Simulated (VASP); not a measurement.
# InSb in VASP: notebook

InSb is run at these levels: PBE+D3(BJ); tasks: single point.

Program: VASP 6.6.1. These are calculated values, not measurements. Logs are shortened: lines on timing, memory, paths and dates and some standing lists are left out, and cuts for length are marked.

### Step 1. The cell of the first run

The cell holds a slab with vacuum, 4 atoms: a = 4.645 Å, b = 4.645 Å, c = 19.049 Å, α = 90.00°, β = 90.00°, γ = 120.00°.

### Step 2. Single point, PBE+D3(BJ)

INCAR reads:

```
PREC = Accurate ; ENCUT = 400
EDIFF = 1E-6 ; ISMEAR = 0
SIGMA = 0.05 ; LREAL = F
LASPH = T ; NELM = 120
ALGO = Normal ; ISIF = 2
LWAVE = F ; LCHARG = F
LDIPOL = T ; IDIPOL = 3
DIPOL = 0.5 0.5 0.369 ; GGA = PE
IVDW = 12 ; NBANDS = 26
GGA_COMPAT = F ; NELMDL = -8
```

KPOINTS reads:

```
regular mesh
0
Gamma
  6 6 1
```

POSCAR reads:

```
InSb
1.0
    4.6453219063      0.0000000000      0.0000000000
   -2.3226609532      4.0229667796      0.0000000000
    0.0000000000      0.0000000000     19.0491162848
In Sb
2 2
Direct
    0.3333333333      0.6666666667      0.2768925374
    0.0000000000      1.0000000000      0.5012892011
    0.6666666667      0.3333333333      0.2362314310
    0.3333333333      0.6666666667      0.4606280948
```

Potentials or basis: VASP PAW PBE potentials, release 64 (In_d, Sb).

On the command line:

```sh
$ cat potpaw_PBE.64/In_d/POTCAR potpaw_PBE.64/Sb/POTCAR > POTCAR
$ mpirun -np 1 vasp_std > vasp.out
```

OUTCAR:

```text
PREC = Accurate
   ENCUT = 400
   EDIFF = 1E-6
   ISMEAR = 0
   LREAL = F
   LASPH = T
   NELM = 120
   ISIF = 2
   GGA = PE
   IVDW = 12
   NELMDL = -8
 IVDW          = 12

 ion  position               nearest neighbor table
   1  0.333  0.667  0.277-   3 2.79   3 2.79   3 2.79   4 3.50
   2  0.000  0.000  0.501-   4 2.79   4 2.79   4 2.79
   3  0.667  0.333  0.236-   1 2.79   1 2.79   1 2.79
   4  0.333  0.667  0.461-   2 2.79   2 2.79   2 2.79   1 3.50

  LATTYP: Found a hexagonal cell.
 ALAT       =     4.6453219063
 C/A-ratio  =     4.1007096320

  Lattice vectors:

 A1 = (   4.6453219063,   0.0000000000,   0.0000000000)
 A2 = (  -2.3226609532,   4.0229667796,   0.0000000000)
 A3 = (   0.0000000000,   0.0000000000,  19.0491162848)

Analysis of symmetry for initial positions (statically):
=====================================================================
 Subroutine PRICEL returns:
 Original cell was already a primitive cell.

 Routine SETGRP: Setting up the symmetry group for a
 hexagonal supercell.

 Subroutine GETGRP returns: Found  6 space group operations
 (whereof  6 operations were pure point group operations)
 out of a pool of 24 trial point group operations.

The static configuration has the point symmetry C_3v.

Analysis of symmetry for dynamics (positions and initial velocities):
=====================================================================
 Subroutine PRICEL returns:
 Original cell was already a primitive cell.

 Routine SETGRP: Setting up the symmetry group for a
 hexagonal supercell.

 Subroutine GETGRP returns: Found  6 space group operations
 (whereof  6 operations were pure point group operations)
 out of a pool of 24 trial point group operations.

The dynamic configuration has the point symmetry C_3v.

 Subroutine INISYM returns: Found  6 space group operations
 (whereof  6 operations are pure point group operations),
 and found     1 'primitive' translations

----------------------------------------------------------------------------------------

                                     Primitive cell

  volume of cell :     355.9894

  direct lattice vectors                    reciprocal lattice vectors
     4.645321906  0.000000000  0.000000000     0.215270334  0.124286385  0.000000000
[... 73 lines left out ...]
   LREAL  =      F    real-space projection
   EDIFFG = 0.1E-04   stopping-criterion for IOM
   NSW    =      0    number of steps for IOM
   IBRION =     -1    ionic relax: 0-MD 1-quasi-New 2-CG
   NFREE  =      0    steps in history (QN), initial steepest desc. (CG)
   ISIF   =      2    stress and relaxation
   ISYM   =      2    0-nonsym 1-usesym 2-fastsym
   POTIM  = 0.5000    time-step for ionic-motion
   TEBEG  =    0.0;   TEEND  =   0.0 temperature during run
   PSTRESS=    0.0 pullay stress
   NELECT =      36.0000    total number of electrons
   NUPDOWN=      -1.0000    fix difference up-down
   EMIN   =  10.00;   EMAX   =-10.00  energy-range for DOS
   EFERMI =   0.00;   METHOD = LEGACY
   ISMEAR =     0;   SIGMA  =   0.05  broadening in eV -4-tet -1-fermi 0-gaus
   EFERMI_NEDOS =   21; number of points for ismear=-14 and -15
   IALGO  =     38    algorithm
   IMIX   =      4    mixing-type and parameters
     AMIX     =   0.40;   BMIX     =  1.00
     AMIX_MAG =   1.60;   BMIX_MAG =  1.00
  volume/ion in A,a.u.               =      89.00       600.58
  Fermi-wavevector in a.u.,A,eV,Ry     =   0.762717  1.441326  7.915011  0.581737
  Thomas-Fermi vector in A             =   1.862240
   LORBIT       =      0    0 simple, 1 ext, 2 COOP (PROOUT), +10 PAW based schemes
   GGA     = PE    functional components
   LHFCALC =     F    Hartree Fock is set to
   AEXX    =    0.0000 exact exchange contribution
   IVDW    =    12    specifies the selected vdW correction
   LEPSILON=     F    determine dielectric tensor
   LRPA    =     F    only Hartree local field effects (RPA)
 non-spin polarized calculation
 Gauss-broadening in eV      SIGMA  =   0.05
  energy-cutoff  :      400.00
  volume of cell :      355.99
 maximum number of plane-waves:      6493
   NGX = 15   NGY = 15   NGZ = 63

 number of electron      36.0000010 magnetization

 dipolmoment           0.000000      0.000000     -0.158171 electrons x Angstroem

 Free energy of the ion-electron system (eV)
  ---------------------------------------------------
  ext. energy  EPLUGINS =         0.00000000
  ---------------------------------------------------
  free energy    TOTEN  =       -12.60104896 eV

  energy without entropy =      -12.59960121  energy(sigma->0) =      -12.60032509

 E-fermi :  -0.7565     XC(G=0):  -4.1137

 val. band max:       -0.7967801278   @ k =   0.0000   0.0000   0.0000
 cond. band min:      -0.7330697286   @ k =   0.0000   0.0000   0.0000
 fundamental gap:      0.0637103992
 Fermi energy:        -0.7564591456

 k-point     1 :       0.0000    0.0000    0.0000
  band No.  band energies     occupation
      1     -15.8057      2.00000
      2     -15.7449      2.00000
      3     -15.7449      2.00000
      4     -15.6727      2.00000
      5     -15.6727      2.00000
      6     -14.9913      2.00000
[... 192 lines left out ...]
     25       4.5530      0.00000
     26       4.8387      0.00000

------------------------ aborting loop because EDIFF is reached ----------------------------------------

 vacuum level on the upper side and lower side of the slab       (xc-potential included)        -0.754         0.645

 Edisp (eV)   -0.81353

 E8    (eV) :    -0.4036

  FORCE on cell =-STRESS in cart. coord.  units (eV):
  Direction    XX          YY          ZZ          XY          YZ          ZX
  --------------------------------------------------------------------------------------
  -------------------------------------------------------------------------------------
  Total       0.26753     0.26753    -1.35821    -0.00000     0.00000    -0.00000
  in kB       1.20403     1.20403    -6.11280    -0.00000     0.00000    -0.00000
  external pressure =       -1.23 kB  Pullay stress =        0.00 kB

 VOLUME and BASIS-vectors are now :
 -----------------------------------------------------------------------------
  energy-cutoff  :      400.00
  volume of cell :      355.99
      direct lattice vectors                 reciprocal lattice vectors
     4.645321906  0.000000000  0.000000000     0.215270334  0.124286385  0.000000000
    -2.322660953  4.022966780  0.000000000     0.000000000  0.248572771  0.000000000
     0.000000000  0.000000000 19.049116285     0.000000000  0.000000000  0.052495874

 POSITION                                       TOTAL-FORCE (eV/Angst)
 -----------------------------------------------------------------------------------
     -0.00000      2.68198      5.27456         0.000000     -0.000000      0.452642
      0.00000      0.00000      9.54912        -0.000000      0.000000     -0.026697
      2.32266      1.34099      4.50000        -0.000000     -0.000000     -0.066807
     -0.00000      2.68198      8.77456        -0.000000     -0.000000     -0.359138
 -----------------------------------------------------------------------------------
    total drift:                                0.000001     -0.000000     -0.001156

  FREE ENERGIE OF THE ION-ELECTRON SYSTEM (eV)
  ---------------------------------------------------
  free  energy   TOTEN  =       -13.4145751411 eV

  energy  without entropy=      -13.4131273926  energy(sigma->0) =      -13.41385127

 vacuum level on the upper side and lower side of the slab         2.792         4.319
```

OSZICAR:

```text
N       E                     dE             d eps       ncg     rms          rms(c)
DAV:   1     0.238938929035E+03    0.23894E+03   -0.12448E+04   404   0.900E+02
DAV:   2     0.615450224178E+01   -0.23278E+03   -0.22819E+03   420   0.261E+02
DAV:   3    -0.124580235312E+02   -0.18613E+02   -0.18549E+02   456   0.101E+02
[... 18 lines left out ...]
DAV:  22    -0.126010270327E+02   -0.48351E-04   -0.16132E-06   346   0.475E-03    0.116E-03
DAV:  23    -0.126010399693E+02   -0.12937E-04   -0.47329E-07   352   0.274E-03    0.771E-04
DAV:  24    -0.126010470320E+02   -0.70627E-05   -0.34104E-07   260   0.167E-03    0.515E-04
DAV:  25    -0.126010482862E+02   -0.12542E-05   -0.58464E-08   302   0.949E-04    0.329E-04
DAV:  26    -0.126010489612E+02   -0.67504E-06   -0.30914E-08   258   0.550E-04
   1 F= -.13414575E+02 E0= -.13413851E+02  d E =-.144775E-02
```

stdout:

```text
POSCAR found type information on POSCAR InSb
 POSCAR found :  2 types and       4 ions
 scaLAPACK will be used
 LDA part: xc-table for (Slater+PW92), standard interpolation
 POSCAR, INCAR and KPOINTS ok, starting setup
 FFT: planning ... GRIDC
 FFT: planning ... GRID_SOFT
 FFT: planning ... GRID
 WAVECAR not read
 entering main loop
```

Wall time 70 s (1 thread of Intel Xeon Platinum 8559C (Emerald Rapids), shared host); peak memory 0.34 GiB.

Results:

```
Free energy                : -13.4146 eV
Largest force              : 0.453 eV/Å
Band gap on the k mesh     : 0.06 eV, direct
Dispersion energy per atom : -0.203 eV
```

Forces in eV/Å, atoms in the order of the input:
```
In   0.000  0.000  0.453
In   0.000  0.000 -0.027
Sb   0.000  0.000 -0.067
Sb   0.000  0.000 -0.359
```

Levels at points of the mesh, in eV from the valence-band top:
```
           k point  band 16  band 17  band 18  band 19  band 20  band 21
(0.00, 0.00, 0.00)    -0.86     0.00     0.00     0.06     0.73     1.91
(0.50, 0.00, 0.00)    -1.72    -1.16    -0.61     0.58     1.46     1.63
```

Caveat: spin-orbit coupling is left out, which moves the levels of the heavy elements.

(Part 1 of 2 ends here.)
